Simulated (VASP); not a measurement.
# BN (P6_3/mmc) in VASP: further runs

Runs on BN. Level: PBE. Tasks: relaxation of cell and atoms, single point.

Everything below comes from runs of VASP 6.6.1. Logs are shortened: lines on timing, memory, paths and dates and some standing lists are left out, and cuts for length are marked.

### 1 The cell of the first run

It takes space group P6_3/mmc (No. 194, hexagonal). The conventional cell has a = 2.512 Å, b = 2.512 Å, c = 8.470 Å, α = 90.00°, β = 90.00°, γ = 120.00°. B (site symmetry -6m2) has 3 N at 1.45 Å within 1.9 Å. Within 1.9 Å of N (site symmetry -6m2) lie 3 B at 1.45 Å.

### 2 Relaxation of cell and atoms, PBE

Input file INCAR:

```
SYSTEM = BN
  PREC = Accurate
  ENCUT = 600
  EDIFF = 1E-7
  ISMEAR = 0
  SIGMA = 0.02
  LREAL = .FALSE.
  LASPH = .TRUE.
  NELM = 120
  ALGO = Normal
  ISIF = 3
  LWAVE = .FALSE.
  LCHARG = .FALSE.
  GGA = PE
  IBRION = 2
  NSW = 100
  EDIFFG = -0.002
  GGA_COMPAT = .FALSE.
  NELMIN = 4
```

Input file KPOINTS:

```
Automatic mesh
0
G
  12 12 4
  0 0 0
```

Input file POSCAR:

```
BN
1.0
    2.5121592918      0.0000000000      0.0000000000
   -1.2560796459      2.1755937650      0.0000000000
    0.0000000000      0.0000000000      8.4697496376
B N
2 2
Direct
    0.3333333333      0.6666666667      0.0000000000
    0.6666666667      0.3333333333      0.5000000000
    0.3333333333      0.6666666667      0.5000000000
    0.6666666667      0.3333333333      1.0000000000
```

Potentials or basis: VASP PAW PBE potentials, release 64 (B, N).

Started as:

```bash
cat potpaw_PBE.64/B/POTCAR potpaw_PBE.64/N/POTCAR > POTCAR
mpirun -np 1 vasp_std > vasp.out
```

OUTCAR:

```text
SYSTEM = BN
   PREC = Accurate
   ENCUT = 600
   EDIFF = 1E-7
   ISMEAR = 0
   LREAL = .FALSE.
   LASPH = .TRUE.
   NELM = 120
   ISIF = 3
   GGA = PE
   IBRION = 2
   NSW = 100
   EDIFFG = -0.002
   NELMIN = 4

 ion  position               nearest neighbor table
   1  0.333  0.667  0.000-   4 1.45   4 1.45   4 1.45
   2  0.667  0.333  0.500-   3 1.45   3 1.45   3 1.45
   3  0.333  0.667  0.500-   2 1.45   2 1.45   2 1.45
   4  0.667  0.333  0.000-   1 1.45   1 1.45   1 1.45

  LATTYP: Found a hexagonal cell.
 ALAT       =     2.5121592918
 C/A-ratio  =     3.3715018252

  Lattice vectors:

 A1 = (   2.5121592918,   0.0000000000,   0.0000000000)
 A2 = (  -1.2560796459,   2.1755937650,   0.0000000000)
 A3 = (   0.0000000000,   0.0000000000,   8.4697496376)

Analysis of symmetry for initial positions (statically):
=====================================================================
 Subroutine PRICEL returns:
 Original cell was already a primitive cell.

 Routine SETGRP: Setting up the symmetry group for a
 hexagonal supercell.

 Subroutine GETGRP returns: Found 24 space group operations
 (whereof 12 operations were pure point group operations)
 out of a pool of 24 trial point group operations.

The static configuration has the point symmetry D_3h.
 The point group associated with its full space group is D_6h.

Analysis of symmetry for dynamics (positions and initial velocities):
=====================================================================
 Subroutine PRICEL returns:
 Original cell was already a primitive cell.

 Routine SETGRP: Setting up the symmetry group for a
 hexagonal supercell.

 Subroutine GETGRP returns: Found 24 space group operations
 (whereof 12 operations were pure point group operations)
 out of a pool of 24 trial point group operations.

The dynamic configuration has the point symmetry D_3h.
 The point group associated with its full space group is D_6h.

 Subroutine INISYM returns: Found 24 space group operations
 (whereof 12 operations are pure point group operations),
 and found     1 'primitive' translations

----------------------------------------------------------------------------------------

                                     Primitive cell

  volume of cell :      46.2909

  direct lattice vectors                    reciprocal lattice vectors
     2.512159292  0.000000000  0.000000000     0.398063930  0.229822317  0.000000000
[... 126 lines left out ...]
 maximum number of plane-waves:      1575
 NGX is ok and might be reduce to    20

--------------------------------------- Ionic step        1  -------------------------------------------

 number of electron      15.9999998 magnetization

 Free energy of the ion-electron system (eV)
  ---------------------------------------------------
  ext. energy  EPLUGINS =         0.00000000
  ---------------------------------------------------
  free energy    TOTEN  =       -35.21392346 eV

  energy without entropy =      -35.21392346  energy(sigma->0) =      -35.21392346

------------------------ aborting loop because EDIFF is reached ----------------------------------------

  FORCE on cell =-STRESS in cart. coord.  units (eV):
  Direction    XX          YY          ZZ          XY          YZ          ZX
  --------------------------------------------------------------------------------------
  -------------------------------------------------------------------------------------
  Total       -0.0089898     -0.0089898     -0.0572471      0.0000000      0.0000000      0.0000000
  in kB       -0.3111476     -0.3111476     -1.9813831      0.0000000      0.0000000      0.0000000
  external PRESSURE =      -0.8678928 kB  Pullay stress =       0.0000000 kB
[... 95 lines left out ...]
  FREE ENERGIE OF THE ION-ELECTRON SYSTEM (eV)
  ---------------------------------------------------
  free  energy   TOTEN  =       -35.2140439493 eV

  energy  without entropy=      -35.2140439493  energy(sigma->0) =      -35.21404395

[... ionic steps 4 to 14 ...]

--------------------------------------- Ionic step       15  -------------------------------------------

 number of electron      15.9999998 magnetization

------------------------ aborting loop because EDIFF is reached ----------------------------------------
[... 71 lines left out ...]
--------------------------------------- Ionic step       17  -------------------------------------------

 number of electron      15.9999998 magnetization

 Free energy of the ion-electron system (eV)
  ---------------------------------------------------
  ext. energy  EPLUGINS =         0.00000000
  ---------------------------------------------------
  free energy    TOTEN  =       -35.21659853 eV

  energy without entropy =      -35.21659853  energy(sigma->0) =      -35.21659853

 E-fermi :   1.1115     XC(G=0):  -8.9675

 val. band max:        1.0115112785   @ k =   0.3333   0.3333   0.5000
 cond. band min:       5.5147414114   @ k =   0.5000  -0.0000   0.0000
 fundamental gap:      4.5032301329
 Fermi energy:         1.1115435959

 k-point     1 :       0.0000    0.0000    0.0000
  band No.  band energies     occupation
      1     -16.6336      2.00000
      2     -16.5603      2.00000
      3      -4.6069      2.00000
      4      -3.7281      2.00000
      5      -0.3358      2.00000
      6      -0.3358      2.00000
      7      -0.3298      2.00000
      8      -0.3298      2.00000
      9       5.5598      0.00000
     10       9.4071      0.00000
     11      11.7771      0.00000
     12      12.5144      0.00000
[... 331 lines left out ...]
 k-point    24 :       0.3333    0.0000    0.2500
  band No.  band energies     occupation
      1     -14.6872      2.00000
      2     -14.6518      2.00000
      3      -5.8443      2.00000
      4      -5.8348      2.00000
      5      -2.5595      2.00000
      6      -2.5516      2.00000
      7      -1.7946      2.00000
      8      -1.3118      2.00000
      9       7.9105      0.00000
     10       8.1217      0.00000
     11       9.3223      0.00000
     12      10.9850      0.00000

 [... further k-points ...]

------------------------ aborting loop because EDIFF is reached ----------------------------------------

  FORCE on cell =-STRESS in cart. coord.  units (eV):
  Direction    XX          YY          ZZ          XY          YZ          ZX
  --------------------------------------------------------------------------------------
  -------------------------------------------------------------------------------------
  Total        0.0001630      0.0001630      0.0031225      0.0000000      0.0000000     -0.0000000
  in kB        0.0060955      0.0060955      0.1167601      0.0000000      0.0000000     -0.0000000
  external PRESSURE =       0.0429837 kB  Pullay stress =       0.0000000 kB
[... 19 lines left out ...]
  FREE ENERGIE OF THE ION-ELECTRON SYSTEM (eV)
  ---------------------------------------------------
  free  energy   TOTEN  =       -35.2165985327 eV

  energy  without entropy=      -35.2165985327  energy(sigma->0) =      -35.21659853

 reached required accuracy - stopping structural energy minimisation
```

It took 9.8 min on 1 thread of Intel Xeon 8481C, shared host; peak memory 0.19 GiB.

What came out:

* Free energy: -35.2166 eV
* Relaxed volume: 10.71 Å³/atom
* Relaxed cell: a = 2.512 Å, b = 2.512 Å, c = 7.840 Å, α = 90.00°, β = 90.00°, γ = 120.00°
* Space group after relaxing (to 0.1 Å): P6_3/mmc (No. 194)
* Energy gained by relaxing: 0.7 meV/atom
* Ionic steps: 17
* Pressure after relaxing: 0.0 GPa
* Band gap on the k mesh: 4.50 eV (least direct gap 4.65 eV)

The path:
```
step  energy change (eV)  largest force (eV/Å)  pressure (GPa)  volume (Å³)
   1              0.0000                0.0000           -0.09        46.29
   2              0.0000                0.0000           -0.02        46.25
   3             -0.0001                0.0000            0.16        46.12
   4             -0.0001                0.0000            0.52        45.87
   5             -0.0002                0.0000            0.35        45.99
   6             -0.0002                0.0000            0.35        45.98
   7             -0.0002                0.0000            0.35        45.97
   8             -0.0002                0.0000            0.35        45.95
   9             -0.0002                0.0000            0.36        45.91
  10             -0.0004                0.0000            0.35        45.82
  11             -0.0006                0.0000            0.35        45.65
  12             -0.0010                0.0000            0.35        45.31
  13             -0.0017                0.0000            0.35        44.62
  14             -0.0025                0.0000            0.37        43.24
  15             -0.0026                0.0000            0.38        42.77
  16             -0.0024                0.0000           -0.69        43.00
  17             -0.0027                0.0000            0.00        42.85
```

Final structure:
```cif
data_structure
_symmetry_space_group_name_H-M 'P 1'
_symmetry_Int_Tables_number 1
_cell_length_a 2.5121
_cell_length_b 2.5121
_cell_length_c 7.8403
_cell_angle_alpha 90.000
_cell_angle_beta 90.000
_cell_angle_gamma 120.000
_cell_volume 42.85
loop_
_atom_site_label
_atom_site_type_symbol
_atom_site_fract_x
_atom_site_fract_y
_atom_site_fract_z
_atom_site_occupancy
B1 B 0.33333 0.66667 0.00000 1
B2 B 0.66667 0.33333 0.50000 1
N1 N 0.33333 0.66667 0.50000 1
N2 N 0.66667 0.33333 0.00000 1
```

Caveat: this functional lacks dispersion, which binds layers or chains, so the pressure and a relaxed spacing across them are unreliable. A k mesh can miss the band edges.

### 3 Single point, PBE

This run uses another cell than the first one, of 10.49 Å³/atom.

Input file INCAR:

```
  ALGO = Normal
  EDIFF = 1E-6
  ENCUT = 600
  GGA = PE
  GGA_COMPAT = False
  ISIF = 2
  ISMEAR = 0
  LASPH = True
  LCHARG = False
  LREAL = False
  LWAVE = False
  NBANDS = 16
  NELM = 120
  PREC = Accurate
  SIGMA = 0.1
```

Input file KPOINTS:

```
k-points
0
Gamma
  9 9 6
```

Input file POSCAR:

```
BN
1.0
    2.5122797910      0.0000000000      0.0000000000
   -1.2561398955      2.1756981204      0.0000000000
    0.0000000000      0.0000000000      7.6742977128
B N
2 2
Direct
    0.3333333333      0.6666666667      0.0000000000
    0.6666666667      0.3333333333      0.5000000000
    0.3333333333      0.6666666667      0.5000000000
    0.6666666667      0.3333333333      1.0000000000
```

Potentials or basis: VASP PAW PBE potentials, release 64 (B, N).

Started as:

```bash
cat potpaw_PBE.64/B/POTCAR potpaw_PBE.64/N/POTCAR > POTCAR
mpirun -np 1 vasp_std > vasp.out
```

Run time: 34 s. Hardware: 1 thread of AMD EPYC (Zen 4), shared host; peak memory 0.15 GiB.

The run converged. Its results:

```yaml
Free_energy: -35.2094 eV
Pressure: 0.0 GPa
Band_gap_on_the_k_mesh: 4.55 eV (least direct gap 4.65 eV)
```

Stress tensor (GPa, compression positive):
```
-0.07  0.00  0.00
 0.00 -0.07  0.00
 0.00  0.00  0.18
```

Levels at points of the mesh, in eV from the valence-band top:
| k point | band 6 | band 7 | band 8 | band 9 | band 10 | band 11 |
| --- | --- | --- | --- | --- | --- | --- |
| (0.00, 0.00, 0.00) | -1.35 | -1.34 | -1.34 | 4.61 | 8.62 | 10.98 |
| (0.00, 0.00, 0.50) | -1.34 | -1.34 | -1.34 | 6.24 | 6.24 | 11.52 |

Caveat: this functional lacks dispersion, which binds layers or chains, so the pressure and a relaxed spacing across them are unreliable. A k mesh can miss the band edges.
